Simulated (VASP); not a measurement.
# CsCl: single point with PBE

CsCl:

```
Cs Cl
1.0
     0.00000    3.45746    3.45746
     3.45746    0.00000    3.45746
     3.45746    3.45746    0.00000
Cs Cl
1 1
Direct
  0.00000 0.00000 0.00000
  0.50000 0.50000 0.50000
```

This cell differs from its parent crystal: strained.

```
Program             : VASP 6.6.1
Task                : single point
Functional          : PBE
Potentials or basis : VASP PAW PBE potentials, release 64 (Cs_sv, Cl)
Cutoff              : 500 eV
k mesh              : 6 × 6 × 6
Occupations         : gaussian, width 0.02 eV
Spin                : no spin polarisation
```

```
Pressure               : 1.0 GPa
Band gap on the k mesh : 5.02 eV, indirect (least direct gap 5.06 eV)
```

Levels at points of the mesh, in eV from the valence-band top:
```
           k point  band 5  band 6  band 7  band 8  band 9  band 10  band 11  band 12
(0.00, 0.00, 0.00)   -5.60   -0.04   -0.04   -0.04    5.02     7.04     7.04     7.04
(0.50, 0.00, 0.00)   -5.61   -0.71   -0.43   -0.43    7.04     7.93     8.82     8.82
(0.50, 0.50, 0.00)   -5.79   -0.01   -0.01    0.00    5.46     7.48     9.01     9.38
```

It took 31 s on 1 thread of Intel Xeon 8259CL, on a shared host, peak memory 0.21 GiB.

Caveat: the cell differs from its parent crystal (strained); spin-orbit coupling is left out, which moves the levels of the heavy elements. A k mesh can miss the band edges.
